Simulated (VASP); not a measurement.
# AlH (C2/m) in VASP: relaxation of cell and atoms with PBE

Aim: the relaxation of cell and atoms of AlH with PBE.

All numbers are computed with VASP 6.6.1; they aren't measurements. Logs are shortened: lines on timing, memory, paths and dates and some standing lists are left out, and cuts for length are marked.

## Step 1: The cell of the first run

It takes space group C2/m (No. 12, monoclinic). Conventional cell: a = 4.615 Å, b = 4.346 Å, c = 4.919 Å, α = 90.00°, β = 115.32°, γ = 90.00°. Within 2.3 Å of Al (site symmetry m) lie 2 H at 1.76 to 1.82 Å. H (site symmetry m) has 2 Al at 1.76 to 1.82 Å and 4 H at 2.17 to 2.35 Å within 2.4 Å.

The cell was generated, and may not be a known phase.

## Step 2: Relaxation of cell and atoms, PBE

Contents of INCAR:

```
PREC = Accurate ; ENCUT = 600
EDIFF = 1E-6 ; ISMEAR = 0
SIGMA = 0.1 ; LREAL = False
LASPH = True ; NELM = 80
ALGO = Normal ; ISIF = 3
LWAVE = False ; LCHARG = False
GGA = PE ; IBRION = 2
NSW = 100 ; EDIFFG = -0.01
```

Contents of KPOINTS:

```
regular mesh
0
Gamma
  16 16 10
```

Contents of POSCAR:

```
AlH
1.0
    2.3076632547     -2.1729453629      0.0000000000
    2.3076632547      2.1729453629      0.0000000000
   -2.1037361456      0.0000000000      4.4466033115
Al H
2 2
Direct
    0.1605873785      0.1605873785      0.8109134470
    0.8394126215      0.8394126215      0.1890865530
    0.7586502552      0.7586502552      0.5080235285
    0.2413497448      0.2413497448      0.4919764715
```

Potentials or basis: VASP PAW PBE potentials, release 64 (Al, H).

Launch:

```
cat potpaw_PBE.64/Al/POTCAR potpaw_PBE.64/H/POTCAR > POTCAR
mpirun -np 1 vasp_std > vasp.out
```

OUTCAR:

```text
PREC = Accurate
   ENCUT = 600
   EDIFF = 1E-6
   ISMEAR = 0
   LREAL = False
   LASPH = True
   NELM = 80
   ISIF = 3
   GGA = PE
   IBRION = 2
   NSW = 100
   EDIFFG = -0.01

 ion  position               nearest neighbor table
   1  0.161  0.161  0.811-   4 1.76   3 1.82   2 2.75   2 2.75   2 2.77   2 2.83   2 2.88
   2  0.839  0.839  0.189-   3 1.76   4 1.82   1 2.75   1 2.75   1 2.77   1 2.83   1 2.88
   3  0.759  0.759  0.508-   2 1.76   1 1.82
   4  0.241  0.241  0.492-   1 1.76   2 1.82

  LATTYP: Found a base centered monoclinic cell.
 ALAT       =     4.6153265094
 B/A-ratio  =     0.9416215119
 C/A-ratio  =     1.0658281518
 COS(beta)  =    -0.4276629736

  Lattice vectors:

 A1 = (   2.3076632547,  -2.1729453629,   0.0000000000)
 A2 = (   2.3076632547,   2.1729453629,   0.0000000000)
 A3 = (  -2.1037361456,   0.0000000000,   4.4466033115)

Analysis of symmetry for initial positions (statically):
=====================================================================
 Subroutine PRICEL returns:
 Original cell was already a primitive cell.

 Routine SETGRP: Setting up the symmetry group for a
 base centered monoclinic supercell.

 Subroutine GETGRP returns: Found  4 space group operations
 (whereof  4 operations were pure point group operations)
 out of a pool of  4 trial point group operations.

The static configuration has the point symmetry C_2h.

Analysis of symmetry for dynamics (positions and initial velocities):
=====================================================================
 Subroutine PRICEL returns:
 Original cell was already a primitive cell.

 Routine SETGRP: Setting up the symmetry group for a
 base centered monoclinic supercell.

 Subroutine GETGRP returns: Found  4 space group operations
 (whereof  4 operations were pure point group operations)
 out of a pool of  4 trial point group operations.

The dynamic configuration has the point symmetry C_2h.

 Subroutine INISYM returns: Found  4 space group operations
 (whereof  4 operations are pure point group operations),
 and found     1 'primitive' translations

----------------------------------------------------------------------------------------

                                     Primitive cell

  volume of cell :      44.5943

  direct lattice vectors                    reciprocal lattice vectors
     2.307663255 -2.172945363  0.000000000     0.216669394 -0.230102426  0.102508635
     2.307663255  2.172945363  0.000000000     0.216669394  0.230102426  0.102508635
    -2.103736146  0.000000000  4.446603311     0.000000000  0.000000000  0.224890760

  length of vectors
     3.169700498  3.169700498  4.919144924     0.332266118  0.332266118  0.224890760

  position of ions in fractional coordinates (direct lattice)
     0.160587378  0.160587378  0.810913447
     0.839412622  0.839412622  0.189086553
     0.758650255  0.758650255  0.508023528
     0.241349745  0.241349745  0.491976472

  ion indices of the primitive-cell ions
   primitive index   ion index
                 1           1
                 2           2
                 3           3
                 4           4

----------------------------------------------------------------------------------------

 KPOINTS: regular mesh

Automatic generation of k-mesh.
 Grid dimensions read from file:
 generate k-points for:   16   16   10

 Generating k-lattice:

  Cartesian coordinates                     Fractional coordinates (reciprocal lattice)
     0.013541837 -0.014381402  0.006406790     0.062500000 -0.000000000  0.000000000
     0.013541837  0.014381402  0.006406790    -0.000000000  0.062500000  0.000000000
     0.000000000  0.000000000  0.022489076     0.000000000  0.000000000  0.100000000

  Length of vectors
     0.020766632  0.020766632  0.022489076

  Shift w.r.t. Gamma in fractional coordinates (k-lattice)
     0.000000000  0.000000000  0.000000000

 Subroutine IBZKPT returns following result:
 ===========================================

 Found    690 irreducible k-points:

 Following reciprocal coordinates:
            Coordinates               Weight
  0.000000  0.000000  0.000000      1.000000
  0.062500  0.000000 -0.000000      4.000000
  0.125000  0.000000 -0.000000      4.000000
  0.187500  0.000000 -0.000000      4.000000
  0.250000  0.000000 -0.000000      4.000000
  0.312500  0.000000 -0.000000      4.000000
[... 16 lines left out ...]
 -0.125000  0.062500  0.000000      4.000000
 -0.062500  0.062500  0.000000      2.000000
 [... further k-points ...]
   k-points           NKPTS =    690   k-points in BZ     NKDIM =    690   number of bands    NBANDS=      8
   number of dos      NEDOS =    301   number of ions     NIONS =      4
   total plane-waves  NPLWV =  31360
   dimension x,y,z NGX =    28 NGY =   28 NGZ =   40
   dimension x,y,z NGXF=    56 NGYF=   56 NGZF=   80
   ions per type =               2   2
   NGX,Y,Z   is equivalent  to a cutoff of  14.69, 14.69, 13.52 a.u.
   NGXF,Y,Z  is equivalent  to a cutoff of  29.37, 29.37, 27.04 a.u.
 SYSTEM =  unknown system
   PREC   = accura    normal or accurate (medium, high low for compatibility)
   ISTART =      0    job   : 0-new  1-cont  2-samecut
   ICHARG =      2    charge: 1-file 2-atom 10-const
   ISPIN  =      1    spin polarized calculation?
   LNONCOLLINEAR =      F non collinear calculations
   LSORBIT =      F    spin-orbit coupling
   LASPH  =      T    aspherical Exc in radial PAW
   ENCUT  =  600.0 eV  44.10 Ry    6.64 a.u.   6.33  6.33  9.82*2*pi/ulx,y,z
   NELM   =     80;   NELMIN=  2; NELMDL= -5     # of ELM steps
   EDIFF  = 0.1E-05   stopping-criterion for ELM
   LREAL  =      F    real-space projection
   EDIFFG = -.1E-01   stopping-criterion for IOM
   NSW    =    100    number of steps for IOM
   IBRION =      2    ionic relax: 0-MD 1-quasi-New 2-CG
   NFREE  =      1    steps in history (QN), initial steepest desc. (CG)
   ISIF   =      3    stress and relaxation
   ISYM   =      2    0-nonsym 1-usesym 2-fastsym
   POTIM  = 0.5000    time-step for ionic-motion
   TEBEG  =    0.0;   TEEND  =   0.0 temperature during run
   PSTRESS=    0.0 pullay stress
   NELECT =       8.0000    total number of electrons
   NUPDOWN=      -1.0000    fix difference up-down
   EMIN   =  10.00;   EMAX   =-10.00  energy-range for DOS
   EFERMI =   0.00;   METHOD = LEGACY
   ISMEAR =     0;   SIGMA  =   0.10  broadening in eV -4-tet -1-fermi 0-gaus
   EFERMI_NEDOS =   21; number of points for ismear=-14 and -15
   IALGO  =     38    algorithm
   IMIX   =      4    mixing-type and parameters
     AMIX     =   0.40;   BMIX     =  1.00
     AMIX_MAG =   1.60;   BMIX_MAG =  1.00
  volume/ion in A,a.u.               =      11.15        75.23
  Fermi-wavevector in a.u.,A,eV,Ry     =   0.923304  1.744793 11.598847  0.852491
  Thomas-Fermi vector in A             =   2.048926
   LORBIT       =      0    0 simple, 1 ext, 2 COOP (PROOUT), +10 PAW based schemes
   GGA     = PE    functional components
   LHFCALC =     F    Hartree Fock is set to
   AEXX    =    0.0000 exact exchange contribution
   IVDW    =     0    specifies the selected vdW correction
   LEPSILON=     F    determine dielectric tensor
   LRPA    =     F    only Hartree local field effects (RPA)
 conjugate gradient relaxation of ions
 non-spin polarized calculation
 Gauss-broadening in eV      SIGMA  =   0.10
  energy-cutoff  :      600.00
  volume of cell :       44.59
 maximum number of plane-waves:      1514
 NGX is ok and might be reduce to    28

--------------------------------------- Ionic step        1  -------------------------------------------

 number of electron       8.0000001 magnetization

 Free energy of the ion-electron system (eV)
  ---------------------------------------------------
  ext. energy  EPLUGINS =         0.00000000
  ---------------------------------------------------
  free energy    TOTEN  =       -13.21868630 eV

  energy without entropy =      -13.21459113  energy(sigma->0) =      -13.21663871

------------------------ aborting loop because EDIFF is reached ----------------------------------------

  FORCE on cell =-STRESS in cart. coord.  units (eV):
  Direction    XX          YY          ZZ          XY          YZ          ZX
  --------------------------------------------------------------------------------------
  -------------------------------------------------------------------------------------
  Total        0.0355392      0.3052147     -0.2472652      0.0000000      0.0000000     -0.3204239
  in kB        1.2768458     10.9657023     -8.8837002      0.0000000      0.0000000    -11.5121351
  external PRESSURE =       1.1196159 kB  Pullay stress =       0.0000000 kB
[... 95 lines left out ...]
  FREE ENERGIE OF THE ION-ELECTRON SYSTEM (eV)
  ---------------------------------------------------
  free  energy   TOTEN  =       -13.2307010606 eV

  energy  without entropy=      -13.2272205412  energy(sigma->0) =      -13.22896080

 E-fermi :   3.8279     XC(G=0):  -8.8200

 val. band max:        3.8254905998   @ k =  -0.1875  -0.0000   0.2000
 cond. band min:       3.8294983096   @ k =  -0.4375  -0.4375   0.4000
 fundamental gap:      0.0040077098
 Fermi energy:         3.8279119799

 k-point     1 :       0.0000    0.0000    0.0000
  band No.  band energies     occupation
      1      -6.0493      2.00000
      2       1.4795      2.00000
      3       1.9029      2.00000
      4       5.4077      0.00000
      5       6.1212      0.00000
      6       7.1465      0.00000
      7       8.2770      0.00000
      8       8.5332      0.00000
[... 243 lines left out ...]
 k-point    24 :      -0.0625    0.0625    0.0000
  band No.  band energies     occupation
      1      -5.9676      2.00000
      2       1.3585      2.00000
      3       1.8930      2.00000
      4       4.8526      0.00000
      5       6.2536      0.00000
      6       6.4185      0.00000
      7       8.1517      0.00000
      8       8.9477      0.00000

 [... further k-points ...]

[... ionic steps 4 to 48 ...]

--------------------------------------- Ionic step       49  -------------------------------------------

 number of electron       8.0000001 magnetization

------------------------ aborting loop because EDIFF is reached ----------------------------------------

  FORCE on cell =-STRESS in cart. coord.  units (eV):
  Direction    XX          YY          ZZ          XY          YZ          ZX
  --------------------------------------------------------------------------------------
  -------------------------------------------------------------------------------------
  Total       -0.0314746      0.0141481     -0.0074388      0.0000000      0.0000000      0.0186910
  in kB       -0.9039448      0.4063316     -0.2136415      0.0000000      0.0000000      0.5368015
  external PRESSURE =      -0.2370849 kB  Pullay stress =       0.0000000 kB
[... 61 lines left out ...]
  energy  without entropy=      -13.3907586273  energy(sigma->0) =      -13.39169982

--------------------------------------- Ionic step       51  -------------------------------------------

 number of electron       8.0000001 magnetization

 Free energy of the ion-electron system (eV)
  ---------------------------------------------------
  ext. energy  EPLUGINS =         0.00000000
  ---------------------------------------------------
  free energy    TOTEN  =       -13.39264536 eV

  energy without entropy =      -13.39076487  energy(sigma->0) =      -13.39170511

 E-fermi :   3.5724     XC(G=0):  -8.6605

 val. band max:        3.5434552132   @ k =   0.1250   0.1250   0.2000
 cond. band min:       3.5781404639   @ k =  -0.4375   0.2500   0.2000
 fundamental gap:      0.0346852507
 Fermi energy:         3.5723795531

 k-point     1 :       0.0000    0.0000    0.0000
  band No.  band energies     occupation
      1      -6.1649      2.00000
      2       1.2203      2.00000
      3       1.3652      2.00000
      4       5.0360      0.00000
      5       5.5417      0.00000
      6       7.2854      0.00000
      7       7.9698      0.00000
      8       8.1686      0.00000
[... 243 lines left out ...]
 k-point    24 :      -0.0625    0.0625    0.0000
  band No.  band energies     occupation
      1      -6.0820      2.00000
      2       1.1000      2.00000
      3       1.3636      2.00000
      4       4.4261      0.00000
      5       5.7082      0.00000
      6       6.4508      0.00000
      7       7.7488      0.00000
      8       8.6735      0.00000

 [... further k-points ...]

------------------------ aborting loop because EDIFF is reached ----------------------------------------

  FORCE on cell =-STRESS in cart. coord.  units (eV):
  Direction    XX          YY          ZZ          XY          YZ          ZX
  --------------------------------------------------------------------------------------
  -------------------------------------------------------------------------------------
  Total        0.0084093     -0.0085217      0.0137276      0.0000000      0.0000000      0.0087774
  in kB        0.2416850     -0.2449141      0.3945317      0.0000000      0.0000000      0.2522617
  external PRESSURE =       0.1304342 kB  Pullay stress =       0.0000000 kB
[... 19 lines left out ...]
  FREE ENERGIE OF THE ION-ELECTRON SYSTEM (eV)
  ---------------------------------------------------
  free  energy   TOTEN  =       -13.3926453554 eV

  energy  without entropy=      -13.3907648707  energy(sigma->0) =      -13.39170511

 reached required accuracy - stopping structural energy minimisation
```

Run time: 59 min. Hardware: 1 thread of Intel Xeon 6975P-C (Granite Rapids), shared host; peak memory 0.42 GiB.

What came out:

* Free energy: -13.3926 eV
* Relaxed volume: 13.94 Å³/atom
* Relaxed cell: a = 3.906 Å, b = 3.906 Å, c = 4.899 Å, α = 120.26°, β = 120.26°, γ = 74.73°
* Space group after relaxing (to 0.1 Å): Fmmm (No. 69)
* Energy gained by relaxing: 43.5 meV/atom
* Ionic steps: 51
* Pressure after relaxing: 0.0 GPa
* Largest force after relaxing: 0.008 eV/Å
* Band gap on the k mesh: zero (bands 4 and 5 overlap by 3.20 eV)

Forces on the atoms (eV/Å):
```
Al  -0.001  0.000 -0.002
Al   0.001  0.000  0.002
H   -0.008  0.000  0.002
H    0.008  0.000 -0.002
```

Step by step:
```tsv
step	energy change (eV)	largest force (eV/Å)	pressure (GPa)	volume (Å³)
1	0.0000	0.1344	0.11	44.59
3	-0.0120	0.1271	0.07	44.76
5	-0.0176	0.1033	0.53	44.89
7	-0.0251	0.1233	-0.31	45.87
9	-0.0282	0.1496	-0.32	46.18
11	-0.0501	0.2010	1.34	46.91
13	-0.0596	0.2573	2.41	47.20
15	-0.0598	0.3040	2.93	47.32
17	-0.0628	0.3116	2.96	47.51
19	-0.0689	0.3479	3.09	48.33
21	-0.0779	0.3633	2.76	49.78
23	-0.1104	0.4517	-0.67	53.77
25	-0.1218	0.2845	0.14	52.88
27	-0.1222	0.5335	1.15	53.85
29	-0.1466	0.1355	0.38	53.72
31	-0.1624	0.1938	-0.18	55.06
33	-0.1679	0.0595	0.13	55.30
35	-0.1689	0.0722	-0.09	55.54
37	-0.1704	0.0759	0.03	55.67
39	-0.1723	0.0322	-0.05	55.82
41	-0.1727	0.0643	-0.10	55.92
43	-0.1733	0.0315	0.02	55.93
45	-0.1736	0.0199	-0.06	55.96
47	-0.1738	0.0142	0.00	55.83
49	-0.1739	0.0152	-0.02	55.79
51	-0.1740	0.0080	0.01	55.75
```

Final structure:
```
CELL_PARAMETERS angstrom
3.10298 -2.37031 -0.08305
3.10298 2.37031 -0.08305
-3.00418 0.00000 3.87015
ATOMIC_POSITIONS crystal
Al 0.17548 0.17548 0.85115
Al 0.82452 0.82452 0.14885
H 0.81569 0.81569 0.49966
H 0.18431 0.18431 0.50034
```

Caveat: the volume moved by over 15 % at a fixed basis, so the end points are rough.

The gap in the log of VASP goes by the Fermi energy; the results here count the filled bands.